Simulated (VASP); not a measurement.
# TaN in VASP: a series of runs

The runs below take TaN through single point, with PBEsol.

All numbers are computed with VASP 6.6.1; they aren't measurements. Logs are shortened: lines on timing, memory, paths and dates and some standing lists are left out, and cuts for length are marked.

## Step 1: The cell of the first run

The structure is monoclinic, space group Cc (No. 9). Conventional cell: a = 3.011 Å, b = 5.093 Å, c = 4.853 Å, α = 90.00°, β = 91.08°, γ = 90.00°. Within 2.4 Å of Ta (site symmetry 1) lie 4 N at 1.80 to 1.86 Å. Within 2.4 Å of N (site symmetry 1) lie 4 Ta at 1.80 to 1.86 Å.

## Step 2: Single point, PBEsol (strained and its atoms moved)

INCAR reads:

```
SYSTEM = TaN
PREC     = Accurate       ! precision mode
ENCUT    = 520            ! plane-wave cutoff, eV
EDIFF    = 1E-6           ! SCF threshold, eV
ISMEAR   = 0              ! smearing method
SIGMA    = 0.1            ! smearing width, eV
LREAL    = .False.        ! projectors in reciprocal space
LASPH    = .True.         ! aspherical terms in the spheres
NELM     = 100            ! most SCF steps
ALGO     = Normal         ! electronic algorithm
ISIF     = 2              ! what is computed and relaxed
LWAVE    = .False.        ! write WAVECAR
LCHARG   = .False.        ! write CHGCAR
GGA      = PS             ! functional
NBANDS   = 24             ! bands
```

KPOINTS reads:

```
Automatic mesh
0
Gamma
  14 14 8
  0 0 0
```

POSCAR reads:

```
TaN
1.0
    2.9578300575      0.0305000109     -0.0141825051
   -1.4525012446      2.5767874715     -0.0141982576
   -0.0229710000     -0.0398164000      4.8530560000
Ta N
2 2
Direct
    0.3473418840      0.6612871225      0.0076397759
    0.6612871225      0.3473418840      0.5076397759
    0.3219807618      0.6693902317      0.3773602241
    0.6693902317      0.3219807618      0.8773602241
```

Potentials or basis: VASP PAW PBE potentials, release 64 (Ta_pv, N).

Launch:

```bash
$ cat potpaw_PBE.64/Ta_pv/POTCAR potpaw_PBE.64/N/POTCAR > POTCAR
$ mpirun -np 1 vasp_std > vasp.out
```

OUTCAR:

```text
SYSTEM = TaN
   PREC = Accurate
   ENCUT = 520
   EDIFF = 1E-6
   ISMEAR = 0
   LREAL = .False.
   LASPH = .True.
   NELM = 100
   ISIF = 2
   GGA = PS

 ion  position               nearest neighbor table
   1  0.347  0.661  0.008-   3 1.80   4 1.80   4 1.84   4 1.86   2 2.91   2 2.91   2 2.99   2 2.99
                             2 3.03   2 3.03
   2  0.661  0.347  0.508-   4 1.80   3 1.80   3 1.84   3 1.86   1 2.91   1 2.91   1 2.99   1 2.99
                             1 3.03   1 3.03
   3  0.322  0.669  0.377-   1 1.80   2 1.80   2 1.84   2 1.86
   4  0.669  0.322  0.877-   2 1.80   1 1.80   1 1.84   1 1.86

  LATTYP: Found a base centered monoclinic cell.
 ALAT       =     3.0107753683
 B/A-ratio  =     1.6914588616
 C/A-ratio  =     1.9129463406
 COS(beta)  =    -0.5386776068

  Lattice vectors:

 A1 = (   2.9578300575,   0.0305000109,  -0.0141825051)
 A2 = (  -1.4525012446,   2.5767874715,  -0.0141982576)
 A3 = (  -1.5282998129,  -2.6471038824,   4.8814367627)

Analysis of symmetry for initial positions (statically):
=====================================================================
 Subroutine PRICEL returns:
 Original cell was already a primitive cell.

 Routine SETGRP: Setting up the symmetry group for a
 base centered monoclinic supercell.

 Subroutine GETGRP returns: Found  2 space group operations
 (whereof  1 operations were pure point group operations)
 out of a pool of  4 trial point group operations.

The static configuration has the point symmetry C_1 .
 The point group associated with its full space group is C_1h.

Analysis of symmetry for dynamics (positions and initial velocities):
=====================================================================
 Subroutine PRICEL returns:
 Original cell was already a primitive cell.

 Routine SETGRP: Setting up the symmetry group for a
 base centered monoclinic supercell.

 Subroutine GETGRP returns: Found  2 space group operations
 (whereof  1 operations were pure point group operations)
 out of a pool of  4 trial point group operations.

The dynamic configuration has the point symmetry C_1 .
 The point group associated with its full space group is C_1h.

 Subroutine INISYM returns: Found  2 space group operations
 (whereof  1 operations are pure point group operations),
 and found     1 'primitive' translations

----------------------------------------------------------------------------------------

                                     Primitive cell

  volume of cell :      37.2002

  direct lattice vectors                    reciprocal lattice vectors
     2.957830057  0.030500011 -0.014182505     0.336146729  0.189498829  0.003145809
    -1.452501245  2.576787471 -0.014198258    -0.003963783  0.385863131  0.003147013
    -0.022971000 -0.039816400  4.853056000     0.000970754  0.001682682  0.206074131

  length of vectors
     2.958021305  2.958005262  4.853273694     0.385894190  0.385896322  0.206083287

  position of ions in fractional coordinates (direct lattice)
     0.347341884  0.661287122  0.007639776
     0.661287122  0.347341884  0.507639776
     0.321980762  0.669390232  0.377360224
     0.669390232  0.321980762  0.877360224

  ion indices of the primitive-cell ions
   primitive index   ion index
                 1           1
                 2           2
                 3           3
                 4           4

----------------------------------------------------------------------------------------

 KPOINTS: Automatic mesh

Automatic generation of k-mesh.
 Grid dimensions read from file:
 generate k-points for:   14   14    8

 Generating k-lattice:

  Cartesian coordinates                     Fractional coordinates (reciprocal lattice)
     0.024010481  0.013535631  0.000224701     0.071428571 -0.000000000  0.000000000
    -0.000283127  0.027561652  0.000224787     0.000000000  0.071428571  0.000000000
     0.000121344  0.000210335  0.025759266     0.000000000  0.000000000  0.125000000

  Length of vectors
     0.027563871  0.027564023  0.025760411

  Shift w.r.t. Gamma in fractional coordinates (k-lattice)
     0.000000000  0.000000000  0.000000000

 Subroutine IBZKPT returns following result:
 ===========================================

 Found    429 irreducible k-points:

 Following reciprocal coordinates:
            Coordinates               Weight
  0.000000  0.000000  0.000000      1.000000
  0.071429 -0.000000  0.000000      4.000000
  0.142857 -0.000000  0.000000      4.000000
  0.214286 -0.000000  0.000000      4.000000
  0.285714 -0.000000  0.000000      4.000000
  0.357143 -0.000000  0.000000      4.000000
[... 16 lines left out ...]
  0.214286  0.142857  0.000000      4.000000
  0.285714  0.142857  0.000000      4.000000
 [... further k-points ...]
   k-points           NKPTS =    429   k-points in BZ     NKDIM =    429   number of bands    NBANDS=     24
   number of dos      NEDOS =    301   number of ions     NIONS =      4
   total plane-waves  NPLWV =  20736
   dimension x,y,z NGX =    24 NGY =   24 NGZ =   36
   dimension x,y,z NGXF=    48 NGYF=   48 NGZF=   72
   ions per type =               2   2
   NGX,Y,Z   is equivalent  to a cutoff of  13.49, 13.49, 12.33 a.u.
   NGXF,Y,Z  is equivalent  to a cutoff of  26.98, 26.98, 24.66 a.u.
 SYSTEM =  TaN
   PREC   = accura    normal or accurate (medium, high low for compatibility)
   ISTART =      0    job   : 0-new  1-cont  2-samecut
   ICHARG =      2    charge: 1-file 2-atom 10-const
   ISPIN  =      1    spin polarized calculation?
   LNONCOLLINEAR =      F non collinear calculations
   LSORBIT =      F    spin-orbit coupling
   LASPH  =      T    aspherical Exc in radial PAW
   ENCUT  =  520.0 eV  38.22 Ry    6.18 a.u.   5.50  5.50  9.02*2*pi/ulx,y,z
   NELM   =    100;   NELMIN=  2; NELMDL= -5     # of ELM steps
   EDIFF  = 0.1E-05   stopping-criterion for ELM
   LREAL  =      F    real-space projection
   EDIFFG = 0.1E-04   stopping-criterion for IOM
   NSW    =      0    number of steps for IOM
   IBRION =     -1    ionic relax: 0-MD 1-quasi-New 2-CG
   NFREE  =      0    steps in history (QN), initial steepest desc. (CG)
   ISIF   =      2    stress and relaxation
   ISYM   =      2    0-nonsym 1-usesym 2-fastsym
   POTIM  = 0.5000    time-step for ionic-motion
   TEBEG  =    0.0;   TEEND  =   0.0 temperature during run
   PSTRESS=    0.0 pullay stress
   NELECT =      32.0000    total number of electrons
   NUPDOWN=      -1.0000    fix difference up-down
   EMIN   =  10.00;   EMAX   =-10.00  energy-range for DOS
   EFERMI =   0.00;   METHOD = LEGACY
   ISMEAR =     0;   SIGMA  =   0.10  broadening in eV -4-tet -1-fermi 0-gaus
   EFERMI_NEDOS =   21; number of points for ismear=-14 and -15
   IALGO  =     38    algorithm
   IMIX   =      4    mixing-type and parameters
     AMIX     =   0.40;   BMIX     =  1.00
     AMIX_MAG =   1.60;   BMIX_MAG =  1.00
  volume/ion in A,a.u.               =       9.30        62.76
  Fermi-wavevector in a.u.,A,eV,Ry     =   1.556956  2.942220 32.982050  2.424112
  Thomas-Fermi vector in A             =   2.660677
   LORBIT       =      0    0 simple, 1 ext, 2 COOP (PROOUT), +10 PAW based schemes
   GGA     = PS    functional components
   LHFCALC =     F    Hartree Fock is set to
   AEXX    =    0.0000 exact exchange contribution
   IVDW    =     0    specifies the selected vdW correction
   LEPSILON=     F    determine dielectric tensor
   LRPA    =     F    only Hartree local field effects (RPA)
 non-spin polarized calculation
 Gauss-broadening in eV      SIGMA  =   0.10
  energy-cutoff  :      520.00
  volume of cell :       37.20
 maximum number of plane-waves:      1027
 NGX is ok and might be reduce to    24

 number of electron      31.9999998 magnetization

 Free energy of the ion-electron system (eV)
  ---------------------------------------------------
  ext. energy  EPLUGINS =         0.00000000
  ---------------------------------------------------
  free energy    TOTEN  =       -38.48358451 eV

  energy without entropy =      -38.47689469  energy(sigma->0) =      -38.48023960

 E-fermi :  10.3035     XC(G=0): -14.0769

 val. band max:       10.3029873716   @ k =  -0.4286   0.4286   0.3750
 cond. band min:      10.3090881415   @ k =  -0.2143   0.1429   0.5000
 fundamental gap:      0.0061007698
 Fermi energy:        10.3035001580

 k-point     1 :       0.0000    0.0000    0.0000
  band No.  band energies     occupation
      1     -26.0879      2.00000
      2     -24.4996      2.00000
      3     -24.4436      2.00000
      4     -24.3068      2.00000
      5     -24.2273      2.00000
      6     -24.2089      2.00000
[... 16 lines left out ...]
     23      16.5618      0.00000
     24      16.9299      0.00000

 k-point     2 :       0.0714   -0.0000    0.0000
  band No.  band energies     occupation
      1     -26.0655      2.00000
      2     -24.5414      2.00000
      3     -24.4868      2.00000
      4     -24.3354      2.00000
      5     -24.2812      2.00000
      6     -24.2238      2.00000
[... 16 lines left out ...]
     23      16.6911      0.00000
     24      17.3103      0.00000

 k-point     3 :       0.1429   -0.0000    0.0000
  band No.  band energies     occupation
      1     -26.0016      2.00000
      2     -24.7136      2.00000
      3     -24.5563      2.00000
      4     -24.5091      2.00000
      5     -24.3369      2.00000
      6     -24.2534      2.00000
[... 16 lines left out ...]
     23      17.3705      0.00000
     24      18.4067      0.00000

 k-point     4 :       0.2143   -0.0000    0.0000
  band No.  band energies     occupation
      1     -25.9078      2.00000
      2     -24.9668      2.00000
      3     -24.7972      2.00000
      4     -24.6146      2.00000
      5     -24.3922      2.00000
      6     -24.2965      2.00000
[... 16 lines left out ...]
     23      18.3676      0.00000
     24      19.6280      0.00000

 k-point     5 :       0.2857   -0.0000    0.0000
  band No.  band energies     occupation
      1     -25.8116      2.00000
      2     -25.2231      2.00000
      3     -25.0774      2.00000
      4     -24.6912      2.00000
      5     -24.4637      2.00000
      6     -24.3457      2.00000
[... 16 lines left out ...]
     23      18.4096      0.00000
     24      19.1139      0.00000

 k-point     6 :       0.3571   -0.0000    0.0000
  band No.  band energies     occupation
      1     -25.7806      2.00000
      2     -25.3972      2.00000
      3     -25.2885      2.00000
      4     -24.7582      2.00000
      5     -24.5455      2.00000
      6     -24.3909      2.00000
[... 16 lines left out ...]
     23      17.8153      0.00000
     24      19.3339      0.00000
[... 379 lines left out ...]
 k-point    21 :      -0.0714    0.0714   -0.0000
  band No.  band energies     occupation
      1     -26.0623      2.00000
      2     -24.5684      2.00000
      3     -24.4668      2.00000
      4     -24.3203      2.00000
      5     -24.2916      2.00000
      6     -24.2378      2.00000
[... 16 lines left out ...]
     23      16.8887      0.00000
     24      17.2887      0.00000

 k-point    22 :       0.1429    0.1429    0.0000
  band No.  band energies     occupation
      1     -25.8641      2.00000
      2     -24.9735      2.00000
      3     -24.9402      2.00000
      4     -24.6875      2.00000
      5     -24.4137      2.00000
      6     -24.3850      2.00000
[... 16 lines left out ...]
     23      18.7242      0.00000
     24      19.2258      0.00000

 k-point    23 :       0.2143    0.1429    0.0000
  band No.  band energies     occupation
      1     -25.7722      2.00000
      2     -25.1953      2.00000
      3     -25.1147      2.00000
      4     -24.8025      2.00000
      5     -24.4872      2.00000
      6     -24.4689      2.00000
[... 16 lines left out ...]
     23      18.2719      0.00000
     24      19.4180      0.00000

 k-point    24 :       0.2857    0.1429    0.0000
  band No.  band energies     occupation
      1     -25.7226      2.00000
      2     -25.3765      2.00000
      3     -25.2399      2.00000
      4     -24.9013      2.00000
      5     -24.5736      2.00000
      6     -24.5369      2.00000
[... 16 lines left out ...]
     23      17.9962      0.00000
     24      19.6559      0.00000

 [... further k-points ...]

------------------------ aborting loop because EDIFF is reached ----------------------------------------

  FORCE on cell =-STRESS in cart. coord.  units (eV):
  Direction    XX          YY          ZZ          XY          YZ          ZX
  --------------------------------------------------------------------------------------
  -------------------------------------------------------------------------------------
  Total       42.6081082     39.2828052     46.3773588     -2.8792898     -0.6939318     -0.4003222
  in kB     1835.0903636   1691.8727506   1997.4283715   -124.0082511    -29.8869756    -17.2414946
  external PRESSURE =    1841.4638286 kB  Pullay stress =       0.0000000 kB

 VOLUME and BASIS-vectors are now :
 -----------------------------------------------------------------------------
  energy-cutoff  :      520.00
  volume of cell :       37.20
      direct lattice vectors                 reciprocal lattice vectors
     2.957830057  0.030500011 -0.014182505     0.336146729  0.189498829  0.003145809
    -1.452501245  2.576787471 -0.014198258    -0.003963783  0.385863131  0.003147013
    -0.022971000 -0.039816400  4.853056000     0.000970754  0.001682682  0.206074131

 POSITION                                       TOTAL-FORCE (eV/Angst)
 -----------------------------------------------------------------------------------
      0.06668      1.71429      0.02276        -1.887417      0.721339      0.849797
      1.43980      0.89498      2.44929         1.568416     -1.273872      0.849809
     -0.02859      1.71967      1.81728        -1.406031      1.180120     -0.849809
      1.49211      0.81516      4.24381         1.725032     -0.627587     -0.849798
 -----------------------------------------------------------------------------------
    total drift:                                0.000476     -0.000388      0.000745

  FREE ENERGIE OF THE ION-ELECTRON SYSTEM (eV)
  ---------------------------------------------------
  free  energy   TOTEN  =       -38.4835845141 eV

  energy  without entropy=      -38.4768946912  energy(sigma->0) =      -38.48023960
```

It took 93 s on 1 thread of Intel Xeon 6975P-C (Granite Rapids), shared host; peak memory 0.42 GiB.

What came out:

```yaml
Free_energy: -38.4836 eV
Pressure: 184.1 GPa
Largest_force: 2.192 eV/Å
Band_gap_on_the_k_mesh: zero (bands 16 and 17 overlap by 2.74 eV)
```

Forces on the atoms (eV/Å):
```
Ta  -1.887  0.721  0.850
Ta   1.568 -1.274  0.850
N   -1.406  1.180 -0.850
N    1.725 -0.628 -0.850
```

Stress tensor (GPa, compression positive):
```
183.51 -12.40  -1.72
-12.40 169.19  -2.99
 -1.72  -2.99 199.74
```

Levels at points of the mesh, in eV from the Fermi level:
```
           k point  band 12  band 13  band 14  band 15  band 16  band 17  band 18  band 19  band 20  band 21
(0.00, 0.00, 0.00)    -8.17    -7.61    -7.39    -1.00    -0.98    -0.17     1.44     2.37     3.23     5.75
(0.50, 0.00, 0.00)    -7.11    -5.83    -5.07    -1.89    -1.63     0.87     2.15     2.38     4.11     4.34
(0.50, 0.50, 0.00)    -6.96    -5.92    -5.17    -1.82    -1.55     0.73     2.19     2.40     4.12     4.44
(0.00, 0.00, 0.50)    -8.80    -8.50    -8.50     1.08     1.08     1.31     1.31     1.91     1.91     7.05
(0.50, 0.00, 0.50)    -6.82    -6.69    -6.58    -0.38    -0.16     2.11     2.36     2.91     3.10     5.37
(0.50, 0.50, 0.50)    -6.91    -6.45    -6.45    -0.25    -0.25     2.26     2.26     2.98     2.98     5.43
```

Caveat: the cell differs from its parent crystal (strained and its atoms moved); the stress differs along the axes, from 169 to 200 GPa; the PAW data sets were made with another functional, which shifts forces and pressure a little; spin-orbit coupling is left out, which moves the levels of the heavy elements.

(Part 1 of 2 ends here.)
